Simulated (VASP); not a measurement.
# NaCl (Fm-3m) in VASP: further runs, part 2 of 2

VASP 6.6.1. The steps go on from the part before.

### 3 Dielectric tensor, PBE

Input file INCAR:

```
SYSTEM = NaCl
  PREC = Accurate
  ENCUT = 520
  EDIFF = 1E-8
  ISMEAR = 0
  SIGMA = 0.01
  LREAL = .False.
  LASPH = .True.
  NELM = 80
  ALGO = Normal
  ISIF = 2
  LWAVE = .False.
  LCHARG = .False.
  GGA = PE
  LEPSILON = .True.
```

Input file KPOINTS:

```
regular mesh
0
Gamma
  8 8 8
  0 0 0
```

Input file POSCAR:

```
NaCl
1.0
    0.0000000000      2.7940632177      2.7940632177
    2.7940632177      0.0000000000      2.7940632177
    2.7940632177      2.7940632177      0.0000000000
Cl Na
1 1
Direct
    0.5000000000      0.5000000000      0.5000000000
    0.0000000000      0.0000000000      0.0000000000
```

Potentials or basis: VASP PAW PBE potentials, release 64 (Cl, Na_pv).

The run is started by

```
$ cat potpaw_PBE.64/Cl/POTCAR potpaw_PBE.64/Na_pv/POTCAR > POTCAR
$ mpirun -np 1 vasp_std > vasp.out
```

OUTCAR:

```text
SYSTEM = NaCl
   PREC = Accurate
   ENCUT = 520
   EDIFF = 1E-8
   ISMEAR = 0
   LREAL = .False.
   LASPH = .True.
   NELM = 80
   ISIF = 2
   GGA = PE
   LEPSILON = .True.

 ion  position               nearest neighbor table
   1  0.500  0.500  0.500-
   2  0.000  0.000  0.000-

  LATTYP: Found a face centered cubic cell.
 ALAT       =     5.5881264354

  Lattice vectors:

 A1 = (   0.0000000000,   2.7940632177,   2.7940632177)
 A2 = (   2.7940632177,   0.0000000000,   2.7940632177)
 A3 = (   2.7940632177,   2.7940632177,   0.0000000000)

Analysis of symmetry for initial positions (statically):
=====================================================================
 Subroutine PRICEL returns:
 Original cell was already a primitive cell.

 Routine SETGRP: Setting up the symmetry group for a
 face centered cubic supercell.

 Subroutine GETGRP returns: Found 48 space group operations
[... 556 lines left out ...]

 Free energy of the ion-electron system (eV)
  ---------------------------------------------------
  ---------------------------------------------------
  free energy    TOTEN  =        -0.20916811 eV

  energy without entropy =       -0.20916811

------------------------ aborting loop because EDIFF is reached ----------------------------------------

 PIEZOELECTRIC TENSOR FIELD DIRECTION 3  (e Angst)
 -----------------------------------------------------------------------------
    -0.00023  0.00000  0.00000           (  0.00000  0.00000  0.00000)
     0.00000 -0.00023 -0.00000           (  0.00000  0.00000 -0.00000)
    -0.00000  0.00000 -0.00035           (  0.00000 -0.00000  0.00000)

 PIEZOELECTRIC TENSOR FIELD DIRECTION 3  (C/m^2)
 -----------------------------------------------------------------------------
    -0.00008  0.00000  0.00000
     0.00000 -0.00008 -0.00000
    -0.00000  0.00000 -0.00013

 MACROSCOPIC STATIC DIELECTRIC TENSOR (including local field effects in DFT)
 ------------------------------------------------------
           2.526657     0.000000    -0.000000
           0.000000     2.526657    -0.000000
           0.000000     0.000000     2.526657
 ------------------------------------------------------

 PIEZOELECTRIC TENSOR (including local field effects)  for field in x, y, z        (e  Angst)
          XX          YY          ZZ          XY          YZ          ZX
  --------------------------------------------------------------------------------
  x     0.00000     0.00000     0.00000     0.00000     0.00000     0.00000
  y     0.00000     0.00000     0.00000     0.00000     0.00000     0.00000
  z     0.00000     0.00000     0.00000     0.00000     0.00000     0.00000

 PIEZOELECTRIC TENSOR (including local field effects)  for field in x, y, z        (C/m^2)
          XX          YY          ZZ          XY          YZ          ZX
  --------------------------------------------------------------------------------
  x     0.00000     0.00000     0.00000     0.00000     0.00000     0.00000
  y     0.00000     0.00000     0.00000     0.00000     0.00000     0.00000
  z     0.00000     0.00000     0.00000     0.00000     0.00000     0.00000

 BORN EFFECTIVE CHARGES (including local field effects) (in |e|, cummulative output)
 ---------------------------------------------------------------------------------
 ion    1
    1    -1.08924     0.00000     0.00000
    2     0.00000    -1.08924     0.00000
    3     0.00000     0.00000    -1.08924
 ion    2
    1     1.08924     0.00000     0.00000
    2     0.00000     1.08924     0.00000
    3     0.00000     0.00000     1.08924
```

OSZICAR:

```text
N       E                     dE             d eps       ncg     rms          rms(c)
DAV:   1     0.965863660788E+02    0.96586E+02   -0.73816E+03   647   0.129E+03
DAV:   2     0.119591912002E+01   -0.95390E+02   -0.88876E+02   731   0.291E+02
DAV:   3    -0.678122369044E+01   -0.79771E+01   -0.79351E+01   773   0.822E+01
DAV:   4    -0.695457747596E+01   -0.17335E+00   -0.17313E+00   734   0.130E+01
[... 12 lines left out ...]
RMM:   9    -0.209161513614E+00    0.13588E-05   -0.70977E-08  2624   0.377E-03    0.647E-04
RMM:  10    -0.209168214725E+00   -0.67011E-05   -0.43469E-08  2415   0.104E-03    0.150E-04
RMM:  11    -0.209167673239E+00    0.54149E-06    0.69197E-08  2576   0.474E-04    0.743E-05
RMM:  12    -0.209168079005E+00   -0.40577E-06    0.90618E-09  2077   0.159E-04    0.161E-05
RMM:  13    -0.209168112704E+00   -0.33699E-07   -0.35677E-08  1287   0.657E-05    0.329E-06
```

stdout:

```text
POSCAR found type information on POSCAR ClNa
 POSCAR found :  2 types and       2 ions
 scaLAPACK will be used
 LDA part: xc-table for (Slater+PW92), standard interpolation
 POSCAR, INCAR and KPOINTS ok, starting setup
 FFT: planning ... GRIDC
 FFT: planning ... GRID_SOFT
 FFT: planning ... GRID
 WAVECAR not read
 entering main loop
 Linear response reoptimize wavefunctions to high precision
 Linear response G [H, r] |phi>, progress :
  Direction:   1
 Linear response G [H, r] |phi>, progress :
  Direction:   2
 Linear response G [H, r] |phi>, progress :
  Direction:   3
 Linear response to external field (no local field effect), progress :
  Direction:   1
 dielectric tensor                  component  1 :     2.945     0.415     0.153
 Linear response to external field (no local field effect), progress :
  Direction:   2
 dielectric tensor                  component  2 :     0.415     2.949    -0.227
 Linear response to external field (no local field effect), progress :
  Direction:   3
 dielectric tensor                  component  3 :     0.153    -0.227     2.431
 Linear response to external field, progress :
  Direction:   1
 dielectric tensor                  component  1 :     2.527     0.267     0.087
 Linear response to external field, progress :
  Direction:   2
 dielectric tensor                  component  2 :     0.200     2.527    -0.057
 Linear response to external field, progress :
  Direction:   3
 dielectric tensor                  component  3 :     0.005     0.112     2.527
 Born effective charges drift removed
```

Wall time 3.6 min (1 thread of Intel Xeon Platinum 8259CL at 2.50GHz (Skylake/Cascade Lake), shared host); peak memory 0.22 GiB.

What came out:

```yaml
Band_gap_on_the_k_mesh: 5.22 eV
Electronic_dielectric_tensor_diagonal: 2.53
Born_charges_mean_of_the_diagonal: Cl -1.09; Na +1.09 e
```

Levels at points of the mesh, in eV from the valence-band top:
| k point | band 4 | band 5 | band 6 | band 7 | band 8 | band 9 | band 10 | band 11 |
| --- | --- | --- | --- | --- | --- | --- | --- | --- |
| (0.00, 0.00, 0.00) | -12.72 | 0.00 | 0.00 | 0.00 | 5.22 | 11.15 | 11.15 | 11.15 |
| (0.50, 0.00, 0.00) | -12.36 | -2.01 | -0.28 | -0.28 | 7.32 | 10.85 | 11.04 | 11.04 |
| (0.50, 0.50, 0.00) | -12.31 | -1.73 | -0.62 | -0.62 | 7.62 | 8.06 | 11.52 | 15.03 |

Electronic dielectric tensor:
```
2.53 0.00 0.00
0.00 2.53 0.00
0.00 0.00 2.53
```

Born effective charge tensors (e):
atom 1, Cl
```
-1.09  0.00  0.00
 0.00 -1.09  0.00
 0.00  0.00 -1.09
```
atom 2, Na
```
1.09 0.00 0.00
0.00 1.09 0.00
0.00 0.00 1.09
```

### 4 Elastic constants, LDA

Input file INCAR:

```
SYSTEM = NaCl
PREC     = Accurate       ! precision mode
ENCUT    = 600            ! plane-wave cutoff, eV
EDIFF    = 1E-8           ! SCF threshold, eV
ISMEAR   = -1             ! smearing method
SIGMA    = 0.05           ! smearing width, eV
LREAL    = .False.        ! projectors in reciprocal space
LASPH    = .True.         ! aspherical terms in the spheres
NELM     = 100            ! most SCF steps
ALGO     = Normal         ! electronic algorithm
ISIF     = 3              ! what is computed and relaxed
LWAVE    = .False.        ! write WAVECAR
LCHARG   = .False.        ! write CHGCAR
NBANDS   = 14             ! bands
IBRION   = 6              ! ionic algorithm
NFREE    = 2            
POTIM    = 0.015          ! step
NSW      = 1              ! ionic steps
```

Input file KPOINTS:

```
regular mesh
0
Gamma
  6 6 6
  0 0 0
```

POSCAR is that of step 3.

Potentials or basis: VASP PAW LDA potentials, release 64 (Cl, Na_pv).

The run is started by

```
$ cat potpaw_LDA.64/Cl/POTCAR potpaw_LDA.64/Na_pv/POTCAR > POTCAR
$ mpirun -np 1 vasp_std > vasp.out
```

Run time: 5 min. Hardware: 1 thread of Intel Xeon Platinum 8259CL at 2.50GHz (Skylake/Cascade Lake), shared host; peak memory 0.2 GiB.

Results (log left out):

```yaml
Elastic_constants_C11_C12_C44: 49, 10, 13 GPa
Voigt_bulk_modulus: 23 GPa
Highest_phonon_frequency_at_Γ_LO-TO_splitting_left_out: 159 cm⁻¹
```

Phonon frequencies in cm⁻¹ (negative: imaginary):
| q point | frequencies |
| --- | --- |
| (0.000, 0.000, 0.000) | 0 0 0 159 159 159 |

Elastic tensor in Voigt notation (GPa, in the Cartesian axes of the cell as first typed):
```
49 10 10  0  0  0
10 49 10  0  0  0
10 10 49  0  0  0
 0  0  0 13  0  0
 0  0  0  0 13  0
 0  0  0  0  0 13
```

Clamped-ion elastic tensor (GPa):
```
49 10 10  0  0  0
10 49 10  0  0  0
10 10 49  0  0  0
 0  0  0 13  0  0
 0  0  0  0 13  0
 0  0  0  0  0 13
```

Pressure term: the cell is under a tension of 1.8 GPa (a pressure of −1.8 GPa), the mean of the first three numbers on the first "in kB" line of OUTCAR. With IBRION = 6, VASP's tables follow a convention in which the nine constants of the upper-left block (C11, C12, …, C33) lack the cell's pressure, while stability, moduli and sound speeds follow from the slopes of stress against strain, which include it. So 1.8 GPa was taken from those nine, and the others, such as C44, are unchanged. That makes C11 49 GPa in place of 51, and the Voigt bulk modulus 23 GPa in place of 25.

Caveat: the cell is under stress, which shifts elastic constants.
